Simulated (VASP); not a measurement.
Co, 2 atoms in the cell. Symmetry: P6_3/mmc, No. 194, hexagonal system. The conventional cell has a = 2.472 Å, b = 2.472 Å, c = 4.021 Å, α = 90.00°, β = 90.00°, γ = 120.00°. Within 3.3 Å of Co (site symmetry -6m2) lie 12 Co at 2.47 Å. 

| Property | Result |
| --- | --- |
| Program | VASP 6.6.1 |
| Task | relaxation of cell and atoms |
| Functional | PBEsol |
| Potentials or basis | VASP PAW PBE potentials, release 64 (Co) |
| Cutoff | 600 eV |
| k mesh | 12 × 12 × 7 |
| Occupations | fermi-dirac, width 0.05 eV |
| Spin | collinear spin, ferromagnetic start |
| Starting moments | [2.0, 2.0] μB |
| Dipole correction | no |
| Further INCAR settings | ALGO = Normal; EDIFF = 1e-06; IBRION = 2; EDIFFG = -0.02; NSW = 80; ISIF = 3 |

Potentials or basis: VASP PAW PBE potentials, release 64 (Co).

Command:

```bash
$ cat potpaw_PBE.64/Co/POTCAR > POTCAR
$ mpirun -np 1 vasp_std > vasp.out
```

Hardware: 1 thread of AMD EPYC 9R45 96-Core Processor (Zen 5), with other jobs on the host.

Question: Estimate the wall time of this run.

Answer: Wall time 70 s on 1 thread of AMD EPYC 9R45 96-Core Processor (Zen 5), with other jobs on the host, peak memory 0.15 GiB. Counts: scf iterations 43, k points 76, ion steps 5.
